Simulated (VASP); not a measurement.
System: BAs, a slab with vacuum.

```xyz
2
Lattice="3.3657 0.0000 0.0000 -1.6829 2.9148 0.0000 0.0000 0.0000 24.6000" Properties=species:S:1:pos:R:3 pbc="T T T"
B     0.0000    1.9432    8.1999
As    1.6829    0.9716    8.2001
```

Base run:

```yaml
Program: VASP 6.6.1
Functional: r2SCAN
Potentials_or_basis: VASP PAW PBE potentials, release 64 (B, As)
Cutoff: 460 eV
k_mesh: 9 × 9 × 1
Occupations: gaussian, width 0.01 eV
Spin: no spin polarisation
```

Its results: band gap on the k mesh 0.98 eV.

The run is repeated on the same cell with these changes: functional from r2SCAN to PBE; cutoff from 460 eV to 420 eV; further incar settings from ALGO = Normal; EDIFF = 1e-06; NBANDS = 11 to ALGO = Normal; EDIFF = 1e-06; NBANDS = 11; NELMDL = -8. What comes out?

Band gap on the k mesh 0.73 eV.

Caveats: semilocal functionals underestimate gaps, and a narrow one can read as zero (at least some runs).

A k mesh can miss the band edges.

Wall time of the runs with 2 atoms in the input: PBE single point, 76 s; r2SCAN single point, 6.8 min. They ran on one MPI rank of Intel Xeon 8481C. Launch command: `mpirun -np 1 vasp_std > vasp.out`. Each time covers all that its run computed. The hosts were shared, so the times are rough.
